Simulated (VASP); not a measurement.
# WCF (P6_3/mmc) in VASP: a series of runs

Runs on WCF. Level: PBE. Tasks: single point.

All numbers are computed with VASP 6.6.1; they aren't measurements. Logs are shortened: lines on timing, memory, paths and dates and some standing lists are left out, and cuts for length are marked.

### Step 1. The cell of the first run

Symmetry: P6_3/mmc, No. 194, hexagonal system. The conventional cell has a = 3.835 Å, b = 3.835 Å, c = 6.940 Å, α = 90.00°, β = 90.00°, γ = 120.00°. W (site symmetry -6m2) has 3 C at 2.21 Å and 6 F at 2.81 Å within 2.9 Å. Within 2.9 Å of C (site symmetry -6m2) lie 3 W at 2.21 Å and 6 F at 2.81 Å. Within 3.9 Å of F (site symmetry -3m) lie 6 C at 2.81 Å and 6 W at 2.81 Å and 8 F at 3.47 to 3.83 Å.

The cell was generated, and may not be a known phase.

### Step 2. Single point, PBE

Contents of INCAR:

```
PREC = Accurate
ENCUT = 600
EDIFF = 1E-6
ISMEAR = 0
SIGMA = 0.1
LREAL = False
LASPH = True
NELM = 120
ALGO = Normal
ISIF = 2
LWAVE = False
LCHARG = False
GGA = PE
NBANDS = 34
GGA_COMPAT = False
```

Contents of KPOINTS:

```
Automatic mesh
0
Gamma
  6 6 4
```

Contents of POSCAR:

```
WCF
1.0
    3.8349232400      0.0000000000      0.0000000000
   -1.9174616200      3.3211409400      0.0000000000
    0.0000000000      0.0000000000      6.9396526900
W C F
2 2 2
Direct
    0.3333333300      0.6666666700      0.2500000000
    0.6666666700      0.3333333300      0.7500000000
    0.3333333300      0.6666666700      0.7500000000
    0.6666666700      0.3333333300      0.2500000000
    0.0000000000      0.0000000000      0.0000000000
    0.0000000000      0.0000000000      0.5000000000
```

Potentials or basis: VASP PAW PBE potentials, release 64 (W_sv, C, F).

Run with:

```sh
$ cat potpaw_PBE.64/W_sv/POTCAR potpaw_PBE.64/C/POTCAR potpaw_PBE.64/F/POTCAR > POTCAR
$ mpirun -np 1 vasp_std > vasp.out
```

OUTCAR:

```text
PREC = Accurate
   ENCUT = 600
   EDIFF = 1E-6
   ISMEAR = 0
   LREAL = False
   LASPH = True
   NELM = 120
   ISIF = 2
   GGA = PE

 ion  position               nearest neighbor table
   1  0.333  0.667  0.250-   4 2.21   4 2.21   4 2.21
   2  0.667  0.333  0.750-   3 2.21   3 2.21   3 2.21
   3  0.333  0.667  0.750-   2 2.21   2 2.21   2 2.21
   4  0.667  0.333  0.250-   1 2.21   1 2.21   1 2.21
   5  0.000  0.000  0.000-
   6  0.000  0.000  0.500-

  LATTYP: Found a hexagonal cell.
 ALAT       =     3.8349232400
 C/A-ratio  =     1.8095936361

  Lattice vectors:

 A1 = (   3.8349232400,   0.0000000000,   0.0000000000)
 A2 = (  -1.9174616200,   3.3211409400,   0.0000000000)
 A3 = (   0.0000000000,   0.0000000000,   6.9396526900)

Analysis of symmetry for initial positions (statically):
=====================================================================
 Subroutine PRICEL returns:
 Original cell was already a primitive cell.

 Routine SETGRP: Setting up the symmetry group for a
 hexagonal supercell.

 Subroutine GETGRP returns: Found 24 space group operations
 (whereof 12 operations were pure point group operations)
 out of a pool of 24 trial point group operations.

The static configuration has the point symmetry D_3d.
 The point group associated with its full space group is D_6h.

Analysis of symmetry for dynamics (positions and initial velocities):
=====================================================================
 Subroutine PRICEL returns:
 Original cell was already a primitive cell.

 Routine SETGRP: Setting up the symmetry group for a
 hexagonal supercell.

 Subroutine GETGRP returns: Found 24 space group operations
 (whereof 12 operations were pure point group operations)
 out of a pool of 24 trial point group operations.

The dynamic configuration has the point symmetry D_3d.
 The point group associated with its full space group is D_6h.

 Subroutine INISYM returns: Found 24 space group operations
 (whereof 12 operations are pure point group operations),
 and found     1 'primitive' translations

----------------------------------------------------------------------------------------

                                     Primitive cell

  volume of cell :      88.3856

  direct lattice vectors                    reciprocal lattice vectors
     3.834923240  0.000000000  0.000000000     0.260761412  0.150550672  0.000000000
    -1.917461620  3.321140940  0.000000000     0.000000000  0.301101344  0.000000000
     0.000000000  0.000000000  6.939652690     0.000000000  0.000000000  0.144099430

  length of vectors
     3.834923240  3.834923234  6.939652690     0.301101343  0.301101344  0.144099430

  position of ions in fractional coordinates (direct lattice)
     0.333333330  0.666666670  0.250000000
     0.666666670  0.333333330  0.750000000
     0.333333330  0.666666670  0.750000000
     0.666666670  0.333333330  0.250000000
     0.000000000  0.000000000  0.000000000
     0.000000000  0.000000000  0.500000000

  ion indices of the primitive-cell ions
   primitive index   ion index
                 1           1
                 2           2
                 3           3
                 4           4
                 5           5
                 6           6

----------------------------------------------------------------------------------------

 KPOINTS: Automatic mesh

Automatic generation of k-mesh.
 Grid dimensions read from file:
 generate k-points for:    6    6    4

 Generating k-lattice:

  Cartesian coordinates                     Fractional coordinates (reciprocal lattice)
     0.043460235  0.025091779  0.000000000     0.166666667  0.000000000  0.000000000
     0.000000000  0.050183557  0.000000000     0.000000000  0.166666667  0.000000000
     0.000000000  0.000000000  0.036024858     0.000000000  0.000000000  0.250000000

  Length of vectors
     0.050183557  0.050183557  0.036024858

  Shift w.r.t. Gamma in fractional coordinates (k-lattice)
     0.000000000  0.000000000  0.000000000

 Subroutine IBZKPT returns following result:
 ===========================================

 Found     21 irreducible k-points:

 Following reciprocal coordinates:
            Coordinates               Weight
  0.000000  0.000000  0.000000      1.000000
  0.166667 -0.000000  0.000000      6.000000
  0.333333 -0.000000  0.000000      6.000000
  0.500000 -0.000000  0.000000      3.000000
  0.166667  0.166667  0.000000      6.000000
  0.333333  0.166667  0.000000     12.000000
[... 13 lines left out ...]
  0.333333  0.166667  0.500000     12.000000
  0.333333  0.333333  0.500000      2.000000
   k-points           NKPTS =     21   k-points in BZ     NKDIM =     21   number of bands    NBANDS=     34
   number of dos      NEDOS =    301   number of ions     NIONS =      6
   total plane-waves  NPLWV =  57344
   dimension x,y,z NGX =    32 NGY =   32 NGZ =   56
   dimension x,y,z NGXF=    64 NGYF=   64 NGZF=  112
   ions per type =               2   2   2
   NGX,Y,Z   is equivalent  to a cutoff of  13.87, 13.87, 13.42 a.u.
   NGXF,Y,Z  is equivalent  to a cutoff of  27.74, 27.74, 26.83 a.u.
 SYSTEM =  unknown system
   PREC   = accura    normal or accurate (medium, high low for compatibility)
   ISTART =      0    job   : 0-new  1-cont  2-samecut
   ICHARG =      2    charge: 1-file 2-atom 10-const
   ISPIN  =      1    spin polarized calculation?
   LNONCOLLINEAR =      F non collinear calculations
   LSORBIT =      F    spin-orbit coupling
   LASPH  =      T    aspherical Exc in radial PAW
   ENCUT  =  600.0 eV  44.10 Ry    6.64 a.u.   7.66  7.66 13.86*2*pi/ulx,y,z
   NELM   =    120;   NELMIN=  2; NELMDL= -5     # of ELM steps
   EDIFF  = 0.1E-05   stopping-criterion for ELM
   LREAL  =      F    real-space projection
   EDIFFG = 0.1E-04   stopping-criterion for IOM
   NSW    =      0    number of steps for IOM
   IBRION =     -1    ionic relax: 0-MD 1-quasi-New 2-CG
   NFREE  =      0    steps in history (QN), initial steepest desc. (CG)
   ISIF   =      2    stress and relaxation
   ISYM   =      2    0-nonsym 1-usesym 2-fastsym
   POTIM  = 0.5000    time-step for ionic-motion
   TEBEG  =    0.0;   TEEND  =   0.0 temperature during run
   PSTRESS=    0.0 pullay stress
   NELECT =      50.0000    total number of electrons
   NUPDOWN=      -1.0000    fix difference up-down
   EMIN   =  10.00;   EMAX   =-10.00  energy-range for DOS
   EFERMI =   0.00;   METHOD = LEGACY
   ISMEAR =     0;   SIGMA  =   0.10  broadening in eV -4-tet -1-fermi 0-gaus
   EFERMI_NEDOS =   21; number of points for ismear=-14 and -15
   IALGO  =     38    algorithm
   IMIX   =      4    mixing-type and parameters
     AMIX     =   0.40;   BMIX     =  1.00
     AMIX_MAG =   1.60;   BMIX_MAG =  1.00
  volume/ion in A,a.u.               =      14.73        99.41
  Fermi-wavevector in a.u.,A,eV,Ry     =   1.353955  2.558604 24.942124  1.833194
  Thomas-Fermi vector in A             =   2.481167
   LORBIT       =      0    0 simple, 1 ext, 2 COOP (PROOUT), +10 PAW based schemes
   GGA     = PE    functional components
   LHFCALC =     F    Hartree Fock is set to
   AEXX    =    0.0000 exact exchange contribution
   IVDW    =     0    specifies the selected vdW correction
   LEPSILON=     F    determine dielectric tensor
   LRPA    =     F    only Hartree local field effects (RPA)
 non-spin polarized calculation
 Gauss-broadening in eV      SIGMA  =   0.10
  energy-cutoff  :      600.00
  volume of cell :       88.39
 maximum number of plane-waves:      2992
 NGX is ok and might be reduce to    32
   NGX = 15   NGY = 15   NGZ = 27

 number of electron      49.9999990 magnetization

 Free energy of the ion-electron system (eV)
  ---------------------------------------------------
  ext. energy  EPLUGINS =         0.00000000
  ---------------------------------------------------
  free energy    TOTEN  =       -43.51596235 eV

  energy without entropy =      -43.46896464  energy(sigma->0) =      -43.49246350

 E-fermi :   4.5041     XC(G=0): -10.7644

 val. band max:        4.5020994215   @ k =   0.3333  -0.0000   0.2500
 cond. band min:       4.5190511354   @ k =   0.1667   0.1667   0.2500
 fundamental gap:      0.0169517139
 Fermi energy:         4.5040790452

 k-point     1 :       0.0000    0.0000    0.0000
  band No.  band energies     occupation
      1     -70.7836      2.00000
      2     -70.7833      2.00000
      3     -35.0073      2.00000
      4     -34.9910      2.00000
      5     -34.7524      2.00000
      6     -34.7524      2.00000
[... 26 lines left out ...]
     33      10.3433      0.00000
     34      10.4932      0.00000

 k-point     2 :       0.1667   -0.0000    0.0000
  band No.  band energies     occupation
      1     -70.7834      2.00000
      2     -70.7831      2.00000
      3     -35.0052      2.00000
      4     -34.9909      2.00000
      5     -34.7625      2.00000
      6     -34.7608      2.00000
[... 26 lines left out ...]
     33       9.5407      0.00000
     34       9.8704      0.00000

 k-point     3 :       0.3333   -0.0000    0.0000
  band No.  band energies     occupation
      1     -70.7829      2.00000
      2     -70.7827      2.00000
      3     -35.0006      2.00000
      4     -34.9914      2.00000
      5     -34.7831      2.00000
      6     -34.7809      2.00000
[... 26 lines left out ...]
     33       7.8622      0.00000
     34       8.2080      0.00000
[... 593 lines left out ...]
 k-point    20 :       0.3333    0.1667    0.5000
  band No.  band energies     occupation
      1     -70.7826      2.00000
      2     -70.7826      2.00000
      3     -34.9950      2.00000
      4     -34.9950      2.00000
      5     -34.7871      2.00000
      6     -34.7871      2.00000
[... 26 lines left out ...]
     33       7.6960      0.00000
     34       7.6960      0.00000

 k-point    21 :       0.3333    0.3333    0.5000
  band No.  band energies     occupation
      1     -70.7825      2.00000
      2     -70.7825      2.00000
      3     -34.9945      2.00000
      4     -34.9945      2.00000
      5     -34.7829      2.00000
      6     -34.7829      2.00000
[... 26 lines left out ...]
     33       7.9665      0.00000
     34       7.9665      0.00000

------------------------ aborting loop because EDIFF is reached ----------------------------------------

  FORCE on cell =-STRESS in cart. coord.  units (eV):
  Direction    XX          YY          ZZ          XY          YZ          ZX
  --------------------------------------------------------------------------------------
  -------------------------------------------------------------------------------------
  Total      -21.9462662    -21.9462661     -8.8137538      0.0000000     -0.0000000      0.0000000
  in kB     -397.8226506   -397.8226489   -159.7679930      0.0000000     -0.0000000      0.0000000
  external PRESSURE =    -318.4710975 kB  Pullay stress =       0.0000000 kB

 VOLUME and BASIS-vectors are now :
 -----------------------------------------------------------------------------
  energy-cutoff  :      600.00
  volume of cell :       88.39
      direct lattice vectors                 reciprocal lattice vectors
     3.834923240  0.000000000  0.000000000     0.260761412  0.150550672  0.000000000
    -1.917461620  3.321140940  0.000000000     0.000000000  0.301101344  0.000000000
     0.000000000  0.000000000  6.939652690     0.000000000  0.000000000  0.144099430

 POSITION                                       TOTAL-FORCE (eV/Angst)
 -----------------------------------------------------------------------------------
     -0.00000      2.21409      1.73491         0.000000     -0.000000      0.000000
      1.91746      1.10705      5.20474        -0.000000      0.000000      0.000000
     -0.00000      2.21409      5.20474        -0.000000      0.000000      0.000000
      1.91746      1.10705      1.73491         0.000000     -0.000000      0.000000
      0.00000      0.00000      0.00000        -0.000000      0.000000      0.000000
      0.00000      0.00000      3.46983        -0.000000      0.000000      0.000000
 -----------------------------------------------------------------------------------
    total drift:                               -0.000016      0.000009     -0.000000

  FREE ENERGIE OF THE ION-ELECTRON SYSTEM (eV)
  ---------------------------------------------------
  free  energy   TOTEN  =       -43.5159623530 eV

  energy  without entropy=      -43.4689646409  energy(sigma->0) =      -43.49246350
```

It took 59 s on 1 thread of Intel Xeon 8259CL, shared host; peak memory 0.27 GiB.

What came out:

* Free energy: -43.5160 eV
* Pressure: -31.8 GPa
* Band gap on the k mesh: zero (bands 25 and 26 overlap by 0.79 eV)

Caveat: the stress differs along the axes, from -40 to -16 GPa; spin-orbit coupling is left out, which moves the levels of the heavy elements.

### Step 3. Single point, PBE, collinear spin

This run uses another cell than the first one, of 12.72 Å³/atom.

Contents of INCAR:

```
  ALGO = Normal
  EDIFF = 1E-6
  ENCUT = 600
  GGA = PE
  GGA_COMPAT = False
  ISIF = 2
  ISMEAR = 0
  ISPIN = 2
  LASPH = True
  LCHARG = True
  LELF = True
  LMAXMIX = 4
  LORBIT = 11
  LREAL = False
  LVHAR = True
  LWAVE = False
  MAGMOM = 0.45 0.45 -0.07 -0.07 0.01 0.01
  NBANDS = 38
  NELM = 200
  PREC = Accurate
  SIGMA = 0.1
```

Contents of KPOINTS:

```
k-points
0
Gamma
  6 6 4
```

Contents of POSCAR:

```
WCF
1.0
    3.4281637979      0.0000000000      0.0000000000
   -1.7140818990      2.9688769374      0.0000000000
    0.0000000000      0.0000000000      7.5012622571
W C F
2 2 2
Direct
    0.3333333333      0.6666666667      0.2500000000
    0.6666666667      0.3333333333      0.7500000000
    0.3333333333      0.6666666667      0.7500000000
    0.6666666667      0.3333333333      0.2500000000
    0.0000000000      0.0000000000      0.0000000000
    0.0000000000      0.0000000000      0.5000000000
```

Potentials or basis: VASP PAW PBE potentials, release 64 (W_sv, C, F).

Run with:

```sh
$ cat potpaw_PBE.64/W_sv/POTCAR potpaw_PBE.64/C/POTCAR potpaw_PBE.64/F/POTCAR > POTCAR
$ mpirun -np 1 vasp_std > vasp.out
```

Wall time 1.9 min (1 thread of Intel Xeon 8259CL, shared host); peak memory 0.31 GiB.

It converged, with:

| Quantity | Value |
| --- | --- |
| Free energy | -46.1079 eV |
| Pressure | 0.4 GPa |
| Net moment | 1.68 μB per cell |
| Site moments | W +0.77; C -0.07; F -0.01 μB |
| Valence electrons inside the program's atomic spheres | W 11.96; C 2.51; F 6.00 |

Stress tensor (GPa, compression positive):
```
0.59 0.00 0.00
0.00 0.59 0.00
0.00 0.00 0.05
```

Levels at points of the mesh, in eV from the Fermi level:
Spin up:
```tsv
k point	band 22	band 23	band 24	band 25	band 26	band 27	band 28	band 29	band 30	band 31
(0.00, 0.00, 0.00)	-3.89	-1.95	-1.90	-0.15	-0.15	0.40	0.49	0.49	0.54	6.06
(0.50, 0.00, 0.00)	-2.29	-2.23	-1.69	-0.45	-0.23	0.39	0.68	0.83	1.55	3.25
(0.00, 0.00, 0.50)	-4.26	-1.99	-1.99	0.16	0.16	0.16	0.16	0.59	0.59	6.62
(0.50, 0.00, 0.50)	-2.39	-2.26	-2.26	0.07	0.07	0.16	0.16	1.19	1.19	3.48
```
Spin down:
```csv
k point,band 21,band 22,band 23,band 24,band 25,band 26,band 27,band 28
"(0.00, 0.00, 0.00)",-3.84,-3.84,-1.91,-0.92,0.25,0.65,0.65,1.27
"(0.50, 0.00, 0.00)",-2.71,-2.18,-2.10,-1.54,0.48,0.55,1.08,1.38
"(0.00, 0.00, 0.50)",-4.20,-4.20,-1.53,-1.53,0.95,0.95,0.95,0.95
"(0.50, 0.00, 0.50)",-2.22,-2.22,-2.14,-2.14,0.80,0.80,1.00,1.00
```

Caveat: spin-orbit coupling is left out, which moves the levels of the heavy elements.

### Step 4. Single point, PBE, collinear spin

Contents of INCAR:

```
  PREC = Accurate
  ENCUT = 600
  EDIFF = 1E-6
  ISMEAR = 0
  SIGMA = 0.1
  LREAL = F
  LASPH = T
  NELM = 200
  ALGO = Normal
  ISIF = 2
  LWAVE = F
  LCHARG = F
  ISPIN = 2
  MAGMOM = 0.68 0.68 -0.16 -0.16 0.01 0.01
  LORBIT = 11
  LMAXMIX = 4
  GGA = PE
  NBANDS = 38
  GGA_COMPAT = F
```

Contents of KPOINTS:

```
Automatic mesh
0
Gamma
  6 6 4
```

Contents of POSCAR:

```
WCF
1.0
    3.8349232400      0.0000000000      0.0000000000
   -1.9174616200      3.3211409400      0.0000000000
    0.0000000000      0.0000000000      6.9396526900
W C F
2 2 2
Direct
    0.3333333300      0.6666666700      0.2500000000
    0.6666666700      0.3333333300      0.7500000000
    0.3333333300      0.6666666700      0.7500000000
    0.6666666700      0.3333333300      0.2500000000
    0.0000000000      0.0000000000      0.0000000000
    0.0000000000      0.0000000000      0.5000000000
```

Run with:

```sh
$ cat potpaw_PBE.64/W_sv/POTCAR potpaw_PBE.64/C/POTCAR potpaw_PBE.64/F/POTCAR > POTCAR
$ mpirun -np 1 vasp_std > vasp.out
```

Wall time 2 min (1 thread of Intel Xeon 8259CL, shared host); peak memory 0.35 GiB.

It converged, with:

| Property | Result |
| --- | --- |
| Free energy | -43.6551 eV |
| Pressure | -30.8 GPa |
| Net moment | 1.78 μB per cell |
| Site moments | W +0.91; C -0.12; F -0.01 μB |
| Valence electrons inside the program's atomic spheres | W 11.51; C 2.24; F 5.99 |

Stress tensor (GPa, compression positive):
```
-39.08   0.00   0.00
  0.00 -39.08   0.00
  0.00   0.00 -14.14
```

Levels at points of the mesh, in eV from the Fermi level:
Spin up:
```tsv
k point	band 22	band 23	band 24	band 25	band 26	band 27	band 28	band 29	band 30	band 31
(0.00, 0.00, 0.00)	-2.65	-1.66	-1.59	-0.55	-0.55	0.39	0.39	0.57	1.06	4.83
(0.50, 0.00, 0.00)	-1.82	-1.81	-0.91	-0.30	-0.09	0.19	0.29	0.59	1.36	2.39
(0.00, 0.00, 0.50)	-3.08	-1.88	-1.88	-0.11	-0.11	-0.11	-0.11	1.33	1.33	5.57
(0.50, 0.00, 0.50)	-1.82	-1.70	-1.70	0.03	0.03	0.34	0.34	0.94	0.94	2.65
```
Spin down:
| k point | band 20 | band 21 | band 22 | band 23 | band 24 | band 25 | band 26 | band 27 | band 28 | band 29 |
| --- | --- | --- | --- | --- | --- | --- | --- | --- | --- | --- |
| (0.00, 0.00, 0.00) | -3.61 | -2.56 | -2.56 | -1.67 | -0.78 | 0.43 | 0.43 | 0.69 | 1.36 | 1.36 |
| (0.50, 0.00, 0.00) | -2.06 | -1.93 | -1.71 | -1.66 | -0.72 | 0.57 | 0.91 | 1.04 | 1.05 | 1.16 |
| (0.00, 0.00, 0.50) | -2.97 | -2.97 | -2.97 | -1.50 | -1.50 | 0.86 | 0.86 | 0.86 | 0.86 | 1.63 |
| (0.50, 0.00, 0.50) | -2.43 | -1.68 | -1.68 | -1.42 | -1.42 | 0.95 | 0.95 | 1.24 | 1.24 | 1.36 |

Caveat: the stress differs along the axes, from -39 to -14 GPa; spin-orbit coupling is left out, which moves the levels of the heavy elements.

### Step 5. Overview

```csv
spin,cell,gap on the mesh (eV),pressure (GPa),moment (μB)
off,"a = 3.835, b = 3.835, c = 6.940 Å, angles 90.0, 90.0, 120.0°, 6 atoms",none,-31.8,-
collinear,"a = 3.428, b = 3.428, c = 7.501 Å, angles 90.0, 90.0, 120.0°, 6 atoms",none,0.4,1.68
collinear,"a = 3.835, b = 3.835, c = 6.940 Å, angles 90.0, 90.0, 120.0°, 6 atoms",none,-30.8,1.78
```

Alike in all rows: task single point; level PBE; potentials or basis VASP PAW PBE potentials, release 64 (W_sv, C, F); k mesh 6 × 6 × 4; cutoff (eV) 600; smearing gaussian 0.1 eV.

Caveats: spin-orbit coupling is left out, which moves the levels of the heavy elements; the stress differs along the axes, from -40 to -16 GPa (at least some runs); the stress differs along the axes, from -39 to -14 GPa (at least some runs).

Absolute energies hang on the potentials; compare differences alone.

The gap in the log of VASP goes by the Fermi energy; the results here count the filled bands.